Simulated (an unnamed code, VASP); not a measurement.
# One calculation of Mo, two programs

```
Mo
1.0
    -1.58023    1.58023   -1.58023
    -1.58023   -1.58023    1.58023
     0.00000    8.08153    5.97455
Mo
4
Cartesian
  0.0000 5.5308 5.5308
  -1.5802 0.7901 0.7901
  0.0000 2.3704 2.3704
  -1.5802 3.9506 3.9506
```

Alike in both runs: task single point; functional PBE; k mesh 17 × 17 × 5; occupations gaussian, width 0.15 eV; no spin polarisation.

|  | VASP | unnamed code |
| --- | --- | --- |
| version | VASP 6.6.1 | unnamed code |
| potentials or method | VASP PAW PBE potentials, release 64 (Mo_sv) | scalar-relativistic, plane waves, PAW |
| plane-wave cutoff (eV) | 520 | 420 |
| valence electrons in the cell | 56 | 56 |

```csv
,VASP,unnamed code,unnamed code less VASP
gap on the k mesh at the Fermi level (eV),none,none,-
pressure (GPa),-9.2,-9.6,-0.38
"traceless stress, the component that is largest in VASP (GPa)",-2.37,-2.37,0.000
rms of the force components (eV/Å),0.336,0.330,-0.0064
```

Atom by atom the forces differ by 0.007 eV/Å (rms over components). A gap of «none» marks a metal or a gap that the smearing closes. With one functional, cell and mesh, what is left measures potentials, basis and numerics.

Cost of the runs:

|  | VASP | unnamed code |
| --- | --- | --- |
| wall time | not given | 59 s |
| run on | 1 core | 2 threads |
| processor | Intel Xeon Platinum 8488C (Sapphire Rapids) | Arm Neoverse N1 |
| launch command | `mpirun -np 1 vasp_std > vasp.out` | `dft run input.yaml --threads 2 --pin off --max-ram 4096MiB --backend cpu --events-out ev --progress --plain --runs-dir out` |

Each run was timed once on a host shared with other jobs, which can slow it. A time includes anything else that the run computed. The unnamed code was a development build. These times show the scale of the cost.
